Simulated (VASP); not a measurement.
# ZnS (F-43m) in VASP: single point with PBE

Aim: the single point of ZnS with PBE.

All numbers are computed with VASP 6.6.1; they aren't measurements. Logs are shortened: lines on timing, memory, paths and dates and some standing lists are left out, and cuts for length are marked.

### Step 1. The cell of the first run

It takes space group F-43m (No. 216, cubic). Conventional cell: a = 5.444 Å, b = 5.444 Å, c = 5.444 Å, α = 90.00°, β = 90.00°, γ = 90.00°. Zn (site symmetry -43m) has 4 S at 2.36 Å within 3.1 Å. S (site symmetry -43m) has 4 Zn at 2.36 Å within 3.1 Å.

### Step 2. Single point, PBE

INCAR

```
SYSTEM = ZnS
ALGO     = Normal         ! electronic algorithm
EDIFF    = 1E-6           ! SCF threshold, eV
ENCUT    = 500            ! plane-wave cutoff, eV
GGA      = PE             ! functional
GGA_COMPAT= .False.      
ISIF     = 2              ! what is computed and relaxed
ISMEAR   = 0              ! smearing method
LASPH    = .True.         ! aspherical terms in the spheres
LCHARG   = .False.        ! write CHGCAR
LREAL    = .False.        ! projectors in reciprocal space
LWAVE    = .False.        ! write WAVECAR
NBANDS   = 16             ! bands
NELM     = 120            ! most SCF steps
PREC     = Accurate       ! precision mode
SIGMA    = 0.02           ! smearing width, eV
```

KPOINTS

```
k-points
0
Gamma
  8 8 8
  0 0 0
```

POSCAR

```
ZnS
1.0
    0.0000000000      2.7217879725      2.7217879725
    2.7217879725      0.0000000000      2.7217879725
    2.7217879725      2.7217879725      0.0000000000
Zn S
1 1
Direct
    0.0000000000      0.0000000000      0.0000000000
    0.2500000000      0.2500000000      0.2500000000
```

Potentials or basis: VASP PAW PBE potentials, release 64 (Zn, S).

On the command line:

```bash
$ cat potpaw_PBE.64/Zn/POTCAR potpaw_PBE.64/S/POTCAR > POTCAR
$ mpirun -np 1 vasp_std > vasp.out
```

OUTCAR:

```text
SYSTEM = ZnS
   EDIFF = 1E-6
   ENCUT = 500
   GGA = PE
   ISIF = 2
   ISMEAR = 0
   LASPH = .True.
   LREAL = .False.
   NELM = 120
   PREC = Accurate

 ion  position               nearest neighbor table
   1  0.000  0.000  0.000-   2 2.36   2 2.36   2 2.36   2 2.36
   2  0.250  0.250  0.250-   1 2.36   1 2.36   1 2.36   1 2.36

  LATTYP: Found a face centered cubic cell.
 ALAT       =     5.4435759450

  Lattice vectors:

 A1 = (   0.0000000000,   2.7217879725,   2.7217879725)
 A2 = (   2.7217879725,   0.0000000000,   2.7217879725)
 A3 = (   2.7217879725,   2.7217879725,   0.0000000000)

Analysis of symmetry for initial positions (statically):
=====================================================================
 Subroutine PRICEL returns:
 Original cell was already a primitive cell.

 Routine SETGRP: Setting up the symmetry group for a
 face centered cubic supercell.

 Subroutine GETGRP returns: Found 24 space group operations
 (whereof 24 operations were pure point group operations)
 out of a pool of 48 trial point group operations.

The static configuration has the point symmetry T_d .

Analysis of symmetry for dynamics (positions and initial velocities):
=====================================================================
 Subroutine PRICEL returns:
 Original cell was already a primitive cell.

 Routine SETGRP: Setting up the symmetry group for a
 face centered cubic supercell.

 Subroutine GETGRP returns: Found 24 space group operations
 (whereof 24 operations were pure point group operations)
 out of a pool of 48 trial point group operations.

The dynamic configuration has the point symmetry T_d .

 Subroutine INISYM returns: Found 24 space group operations
 (whereof 24 operations are pure point group operations),
 and found     1 'primitive' translations

----------------------------------------------------------------------------------------

                                     Primitive cell

  volume of cell :      40.3267

  direct lattice vectors                    reciprocal lattice vectors
     0.000000000  2.721787973  2.721787973    -0.183702774  0.183702774  0.183702774
     2.721787973  0.000000000  2.721787973     0.183702774 -0.183702774  0.183702774
     2.721787973  2.721787973  0.000000000     0.183702774  0.183702774 -0.183702774

  length of vectors
     3.849189465  3.849189465  3.849189465     0.318182538  0.318182538  0.318182538

  position of ions in fractional coordinates (direct lattice)
     0.000000000  0.000000000  0.000000000
     0.250000000  0.250000000  0.250000000

  ion indices of the primitive-cell ions
   primitive index   ion index
                 1           1
                 2           2

----------------------------------------------------------------------------------------

 KPOINTS: k-points

Automatic generation of k-mesh.
 Grid dimensions read from file:
 generate k-points for:    8    8    8

 Generating k-lattice:

  Cartesian coordinates                     Fractional coordinates (reciprocal lattice)
    -0.022962847  0.022962847  0.022962847     0.125000000  0.000000000  0.000000000
     0.022962847 -0.022962847  0.022962847     0.000000000  0.125000000  0.000000000
     0.022962847  0.022962847 -0.022962847     0.000000000  0.000000000  0.125000000

  Length of vectors
     0.039772817  0.039772817  0.039772817

  Shift w.r.t. Gamma in fractional coordinates (k-lattice)
     0.000000000  0.000000000  0.000000000

 Subroutine IBZKPT returns following result:
 ===========================================

 Found     29 irreducible k-points:

 Following reciprocal coordinates:
            Coordinates               Weight
  0.000000  0.000000  0.000000      1.000000
  0.125000  0.000000  0.000000      8.000000
  0.250000  0.000000  0.000000      8.000000
  0.375000  0.000000  0.000000      8.000000
  0.500000  0.000000  0.000000      4.000000
  0.125000  0.125000  0.000000      6.000000
[... 16 lines left out ...]
  0.500000  0.250000  0.125000     48.000000
 -0.375000  0.250000  0.125000     24.000000
 [... further k-points ...]
   k-points           NKPTS =     29   k-points in BZ     NKDIM =     29   number of bands    NBANDS=     16
   number of dos      NEDOS =    301   number of ions     NIONS =      2
   total plane-waves  NPLWV =  21952
   dimension x,y,z NGX =    28 NGY =   28 NGZ =   28
   dimension x,y,z NGXF=    56 NGYF=   56 NGZF=   56
   ions per type =               1   1
   NGX,Y,Z   is equivalent  to a cutoff of  12.09, 12.09, 12.09 a.u.
   NGXF,Y,Z  is equivalent  to a cutoff of  24.19, 24.19, 24.19 a.u.
 SYSTEM =  ZnS
   PREC   = accura    normal or accurate (medium, high low for compatibility)
   ISTART =      0    job   : 0-new  1-cont  2-samecut
   ICHARG =      2    charge: 1-file 2-atom 10-const
   ISPIN  =      1    spin polarized calculation?
   LNONCOLLINEAR =      F non collinear calculations
   LSORBIT =      F    spin-orbit coupling
   LASPH  =      T    aspherical Exc in radial PAW
   ENCUT  =  500.0 eV  36.75 Ry    6.06 a.u.   7.02  7.02  7.02*2*pi/ulx,y,z
   NELM   =    120;   NELMIN=  2; NELMDL= -5     # of ELM steps
   EDIFF  = 0.1E-05   stopping-criterion for ELM
   LREAL  =      F    real-space projection
   EDIFFG = 0.1E-04   stopping-criterion for IOM
   NSW    =      0    number of steps for IOM
   IBRION =     -1    ionic relax: 0-MD 1-quasi-New 2-CG
   NFREE  =      0    steps in history (QN), initial steepest desc. (CG)
   ISIF   =      2    stress and relaxation
   ISYM   =      2    0-nonsym 1-usesym 2-fastsym
   POTIM  = 0.5000    time-step for ionic-motion
   TEBEG  =    0.0;   TEEND  =   0.0 temperature during run
   PSTRESS=    0.0 pullay stress
   NELECT =      18.0000    total number of electrons
   NUPDOWN=      -1.0000    fix difference up-down
   EMIN   =  10.00;   EMAX   =-10.00  energy-range for DOS
   EFERMI =   0.00;   METHOD = LEGACY
   ISMEAR =     0;   SIGMA  =   0.02  broadening in eV -4-tet -1-fermi 0-gaus
   EFERMI_NEDOS =   21; number of points for ismear=-14 and -15
   IALGO  =     38    algorithm
   IMIX   =      4    mixing-type and parameters
     AMIX     =   0.40;   BMIX     =  1.00
     AMIX_MAG =   1.60;   BMIX_MAG =  1.00
  volume/ion in A,a.u.               =      20.16       136.07
  Fermi-wavevector in a.u.,A,eV,Ry     =   1.251127  2.364287 21.297453  1.565319
  Thomas-Fermi vector in A             =   2.385089
   LORBIT       =      0    0 simple, 1 ext, 2 COOP (PROOUT), +10 PAW based schemes
   GGA     = PE    functional components
   LHFCALC =     F    Hartree Fock is set to
   AEXX    =    0.0000 exact exchange contribution
   IVDW    =     0    specifies the selected vdW correction
   LEPSILON=     F    determine dielectric tensor
   LRPA    =     F    only Hartree local field effects (RPA)
 non-spin polarized calculation
 Gauss-broadening in eV      SIGMA  =   0.02
  energy-cutoff  :      500.00
  volume of cell :       40.33
 maximum number of plane-waves:      1036
   NGX = 13   NGY = 13   NGZ = 13

 number of electron      17.9999988 magnetization

 Free energy of the ion-electron system (eV)
  ---------------------------------------------------
  ext. energy  EPLUGINS =         0.00000000
  ---------------------------------------------------
  free energy    TOTEN  =        -6.85211803 eV

  energy without entropy =       -6.85211803  energy(sigma->0) =       -6.85211803

 E-fermi :   2.0295     XC(G=0):  -9.5276

 val. band max:        1.9057612754   @ k =   0.0000   0.0000   0.0000
 cond. band min:       3.9240205071   @ k =   0.0000   0.0000   0.0000
 fundamental gap:      2.0182592317
 Fermi energy:         2.0294640530

 k-point     1 :       0.0000    0.0000    0.0000
  band No.  band energies     occupation
      1     -11.0845      2.00000
      2      -4.3494      2.00000
      3      -4.3494      2.00000
      4      -4.3494      2.00000
      5      -3.8769      2.00000
      6      -3.8769      2.00000
[... 8 lines left out ...]
     15      13.6424      0.00000
     16      13.6533      0.00000

 k-point     2 :       0.1250    0.0000    0.0000
  band No.  band energies     occupation
      1     -10.9722      2.00000
      2      -4.3464      2.00000
      3      -4.3294      2.00000
      4      -4.3294      2.00000
      5      -3.8784      2.00000
      6      -3.8784      2.00000
[... 8 lines left out ...]
     15      13.0596      0.00000
     16      14.4476      0.00000

 k-point     3 :       0.2500    0.0000    0.0000
  band No.  band energies     occupation
      1     -10.6796      2.00000
      2      -4.2951      2.00000
      3      -4.2854      2.00000
      4      -4.2854      2.00000
      5      -3.8753      2.00000
      6      -3.8753      2.00000
[... 8 lines left out ...]
     15      12.8603      0.00000
     16      14.0504      0.00000

 k-point     4 :       0.3750    0.0000    0.0000
  band No.  band energies     occupation
      1     -10.3486      2.00000
      2      -4.2506      2.00000
      3      -4.2506      2.00000
      4      -4.0779      2.00000
      5      -3.8595      2.00000
      6      -3.8595      2.00000
[... 8 lines left out ...]
     15      13.9428      0.00000
     16      13.9428      0.00000

 k-point     5 :       0.5000    0.0000    0.0000
  band No.  band energies     occupation
      1     -10.1971      2.00000
      2      -4.2396      2.00000
      3      -4.2396      2.00000
      4      -3.8483      2.00000
      5      -3.8483      2.00000
      6      -3.6814      2.00000
[... 8 lines left out ...]
     15      15.2563      0.00000
     16      15.2563      0.00000

 k-point     6 :       0.1250    0.1250    0.0000
  band No.  band energies     occupation
      1     -10.9348      2.00000
      2      -4.3660      2.00000
      3      -4.3120      2.00000
      4      -4.3120      2.00000
      5      -3.8923      2.00000
      6      -3.8665      2.00000
[... 8 lines left out ...]
     15      13.8426      0.00000
     16      14.9348      0.00000
[... 267 lines left out ...]
 k-point    21 :       0.5000    0.5000    0.0000
  band No.  band energies     occupation
      1      -9.8991      2.00000
      2      -4.3573      2.00000
      3      -4.0237      2.00000
      4      -4.0237      2.00000
      5      -3.8059      2.00000
      6      -3.6685      2.00000
[... 8 lines left out ...]
     15      15.5906      0.00000
     16      16.3718      0.00000

 k-point    22 :       0.3750    0.2500    0.1250
  band No.  band energies     occupation
      1     -10.4506      2.00000
      2      -4.3186      2.00000
      3      -4.2224      2.00000
      4      -4.1950      2.00000
      5      -3.8972      2.00000
      6      -3.8409      2.00000
[... 8 lines left out ...]
     15      14.6307      0.00000
     16      16.8512      0.00000

 k-point    23 :       0.5000    0.2500    0.1250
  band No.  band energies     occupation
      1     -10.1744      2.00000
      2      -4.2390      2.00000
      3      -4.1925      2.00000
      4      -4.0492      2.00000
      5      -3.8593      2.00000
      6      -3.8045      2.00000
[... 8 lines left out ...]
     15      15.5571      0.00000
     16      16.1401      0.00000

 k-point    24 :      -0.3750    0.2500    0.1250
  band No.  band energies     occupation
      1     -10.0511      2.00000
      2      -4.2253      2.00000
      3      -4.1726      2.00000
      4      -3.9244      2.00000
      5      -3.8645      2.00000
      6      -3.6183      2.00000
[... 8 lines left out ...]
     15      15.2862      0.00000
     16      16.0650      0.00000

 [... further k-points ...]

------------------------ aborting loop because EDIFF is reached ----------------------------------------

  FORCE on cell =-STRESS in cart. coord.  units (eV):
  Direction    XX          YY          ZZ          XY          YZ          ZX
  --------------------------------------------------------------------------------------
  -------------------------------------------------------------------------------------
  Total        0.0350586      0.0350586      0.0350586     -0.0000000     -0.0000000      0.0000000
  in kB        1.3928751      1.3928751      1.3928751     -0.0000000     -0.0000000      0.0000000
  external PRESSURE =       1.3928751 kB  Pullay stress =       0.0000000 kB

 VOLUME and BASIS-vectors are now :
 -----------------------------------------------------------------------------
  energy-cutoff  :      500.00
  volume of cell :       40.33
      direct lattice vectors                 reciprocal lattice vectors
     0.000000000  2.721787973  2.721787973    -0.183702774  0.183702774  0.183702774
     2.721787973  0.000000000  2.721787973     0.183702774 -0.183702774  0.183702774
     2.721787973  2.721787973  0.000000000     0.183702774  0.183702774 -0.183702774

 POSITION                                       TOTAL-FORCE (eV/Angst)
 -----------------------------------------------------------------------------------
      0.00000      0.00000      0.00000        -0.000000     -0.000000     -0.000000
      1.36089      1.36089      1.36089         0.000000      0.000000      0.000000
 -----------------------------------------------------------------------------------
    total drift:                                0.000000      0.000000      0.000000

  FREE ENERGIE OF THE ION-ELECTRON SYSTEM (eV)
  ---------------------------------------------------
  free  energy   TOTEN  =        -6.8521180306 eV

  energy  without entropy=       -6.8521180306  energy(sigma->0) =       -6.85211803
```

It took 14 s on 1 thread of Intel Xeon 8481C, shared host; peak memory 0.16 GiB.

What came out:

```
Free energy            : -6.8521 eV
Pressure               : 0.1 GPa
Band gap on the k mesh : 2.02 eV
```
